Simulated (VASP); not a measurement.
A run of VASP 6.6.1:

Contents of INCAR:

```
PREC = Accurate
ENCUT = 520
EDIFF = 1E-6
ISMEAR = -1
SIGMA = 0.05
LREAL = F
LASPH = T
NELM = 60
ALGO = Normal
ISIF = 2
LWAVE = F
LCHARG = T
GGA = PE
LELF = T
LVHAR = T
NBANDS = 12
```

The input KPOINTS:

```
Automatic mesh
0
Gamma
  15 15 15
```

POSCAR

```
In
1.0
   -1.9093291903      1.9093291903      1.9093291903
    1.9093291903     -1.9093291903      1.9093291903
    1.9093291903      1.9093291903     -1.9093291903
In
1
Direct
    0.0000000000      0.0000000000      0.0000000000
```

Potentials or basis: VASP PAW PBE potentials, release 64 (In_d).

Command:

```sh
$ cat potpaw_PBE.64/In_d/POTCAR > POTCAR
$ mpirun -np 1 vasp_std > vasp.out
```

Hardware: 1 thread of AMD EPYC 9R45 96-Core Processor (Zen 5) (shared host).

Problem. How long does it take, and how much memory?

Solution. It took 15 s on 1 thread of AMD EPYC 9R45 96-Core Processor (Zen 5), with other jobs on the host, peak memory 0.15 GiB. Counts: scf iterations 10, k points 120.
